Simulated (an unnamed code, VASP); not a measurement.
**AlN: VASP beside the unnamed code**

File POSCAR:

```
AlN
1.0
    2.1839935596     -2.1839935596      0.0000000000
    2.1839935596      0.0000000000     -2.1839935596
    9.1727729503      8.2991755265      8.7359742384
Al N
6 6
Direct
    0.6541733333      0.6666666667      0.0624666667
   -0.1791600000      0.0000000000      0.8958000000
    0.2875066667      0.3333333333      0.2291333333
    0.5541733333      0.6666666667      0.5624666667
   -0.0791600000      0.0000000000      0.3958000000
    0.1875066667      0.3333333333      0.7291333333
    0.5791733333      0.6666666667      0.4374666667
    0.9458400000      1.0000000000      0.2708000000
    0.2125066667      0.3333333333      0.6041333333
    0.4791733333      0.6666666667      0.9374666667
   -0.1541600000      0.0000000000      0.7708000000
    0.3125066667      0.3333333333      0.1041333333
```

Contents of INCAR.step1:

```
SYSTEM = AlN
ALGO = Normal
EDIFF = 1E-4
ENCUT = 520
GGA = PE
ISMEAR = 0
LASPH = .True.
LCHARG = .False.
LREAL = .False.
LWAVE = .True.
NBANDS = 36
NELM = 80
PREC = Accurate
SIGMA = 0.05
```

INCAR.step2

```
SYSTEM = AlN
ALGO = Normal
EDIFF = 1E-6
ENCUT = 520
ISIF = 2
ISMEAR = 0
ISTART = 1
LASPH = .True.
LCHARG = .False.
LMIXTAU = .True.
LREAL = .False.
LWAVE = .False.
METAGGA = R2SCAN
NBANDS = 36
NELM = 80
PREC = Accurate
SIGMA = 0.05
```

KPOINTS

```
k-points
0
Gamma
  8 8 2
  0 0 0
```

Input for the unnamed code:

```yaml
crystal:
  lattice:
    - [2.1839935596, -2.1839935596, 0.0]
    - [2.1839935596, 0.0, -2.1839935596]
    - [9.1727729503, 8.2991755265, 8.7359742384]
  atoms:
    - { symbol: Al, position: [0.6541733333, 0.6666666667, 0.0624666667] }
    - { symbol: Al, position: [-0.17916, 0.0, 0.8958] }
    - { symbol: Al, position: [0.2875066667, 0.3333333333, 0.2291333333] }
    - { symbol: Al, position: [0.5541733333, 0.6666666667, 0.5624666667] }
    - { symbol: Al, position: [-0.07916, 0.0, 0.3958] }
    - { symbol: Al, position: [0.1875066667, 0.3333333333, 0.7291333333] }
    - { symbol: "N", position: [0.5791733333, 0.6666666667, 0.4374666667] }
    - { symbol: "N", position: [0.94584, 1.0, 0.2708] }
    - { symbol: "N", position: [0.2125066667, 0.3333333333, 0.6041333333] }
    - { symbol: "N", position: [0.4791733333, 0.6666666667, 0.9374666667] }
    - { symbol: "N", position: [-0.15416, 0.0, 0.7708] }
    - { symbol: "N", position: [0.3125066667, 0.3333333333, 0.1041333333] }
basis:
  ecutwfc: 500
kpoints:
  mp_grid: { grid: [8, 8, 2] }
hamiltonian:
  xc: r2scan
scf:
  occupations: { method: gaussian, width: 0.05 }
output:
  forces: true
  stress: true
  eigenvalues: true
  write_density: true
  write_potential: true
  elf: true
  volumetric_format: npy
```

Alike in both runs: task single point; functional r2SCAN; k mesh 8 × 8 × 2; occupations gaussian, width 0.05 eV; no spin polarisation.

|  | VASP | unnamed code |
| --- | --- | --- |
| version | VASP 6.6.1 | unnamed code |
| potentials or method | VASP PAW PBE potentials, release 64 (Al, N) | scalar-relativistic, plane waves, PAW |
| plane-wave cutoff (eV) | 520 | 500 |
| valence electrons in the cell | 48 | 48 |

|  | VASP | unnamed code | unnamed code less VASP |
| --- | --- | --- | --- |
| gap on the k mesh at the Fermi level (eV) | 3.60 | 3.61 | +0.009 |
| least direct gap on the mesh (eV) | 3.99 | 4.00 | +0.011 |
| pressure (GPa) | -0.6 | -0.2 | +0.39 |
| traceless stress, the component that is largest in VASP (GPa) | -3.25 | -3.24 | +0.016 |
| rms of the force components (eV/Å) | 0.298 | 0.297 | -0.0010 |

VASP's potentials were made for PBE, not for r2SCAN. Atom by atom the forces differ by 0.002 eV/Å (rms over components).

Run times:

|  | VASP | unnamed code |
| --- | --- | --- |
| wall time | not given | 30 s |
| run on | 1 core | 2 threads |
| processor | Intel Xeon 6975P-C (Granite Rapids) | Arm Neoverse V2 |
| launch command | `mpirun -np 1 vasp_std > vasp.out` | `dft run input.yaml --threads 2 --pin off --max-ram 5120MiB --backend cpu --events-out ev --progress --plain --runs-dir out` |

Each time is that of a single run on a host shared with other jobs, which can slow it. A run may also have computed things that aren't shown. The unnamed code was a development build.
